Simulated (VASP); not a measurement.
A run of VASP 6.6.1 is set up as follows.

File POSCAR:

```
Au
1.0
    0.0000000000      2.0418614720      2.0418614720
    2.0418614720      0.0000000000      2.0418614720
    2.0418614720      2.0418614720      0.0000000000
Au
1
Direct
    0.0000000000      0.0000000000      0.0000000000
```

INCAR.step1

```
  PREC = Accurate
  ENCUT = 550
  ISMEAR = 0
  SIGMA = 0.1
  LREAL = False
  LASPH = True
  NELM = 120
  NBANDS = 12
  GGA = PE
  ALGO = Normal
  EDIFF = 1E-5
  LWAVE = True
  LCHARG = False
  GGA_COMPAT = False
```

File INCAR.step2:

```
  PREC = Accurate
  ENCUT = 550
  EDIFF = 1E-6
  ISMEAR = 0
  SIGMA = 0.1
  LREAL = False
  LASPH = True
  NELM = 120
  ALGO = Normal
  ISIF = 2
  LWAVE = False
  LCHARG = True
  METAGGA = R2SCAN
  LMIXTAU = True
  LELF = True
  LVHAR = True
  NBANDS = 12
  ISTART = 1
  GGA_COMPAT = False
```

The input KPOINTS:

```
Automatic mesh
0
Gamma
  18 18 18
```

Potentials or basis: VASP PAW PBE potentials, release 64 (Au).

Command:

```console
$ cat potpaw_PBE.64/Au/POTCAR > POTCAR
$ cp INCAR.step1 INCAR
$ mpirun -np 1 vasp_std > vasp.out
$ cp INCAR.step2 INCAR
$ mpirun -np 1 vasp_std > vasp.out
```

What does it give for the pressure?

5.4 GPa.

Estimate the band gap on the k mesh.

zero (an odd number of electrons rules out a gap without spin polarisation).

Caveat: the cell stands under pressure; the PAW data sets were made with another functional, which shifts forces and pressure a little; spin-orbit coupling is left out, which moves the levels of the heavy elements.

The r2SCAN single point behind this took 99 s of wall time on one MPI rank of Intel Xeon 8481C. The host was shared with other jobs, which can slow a run.
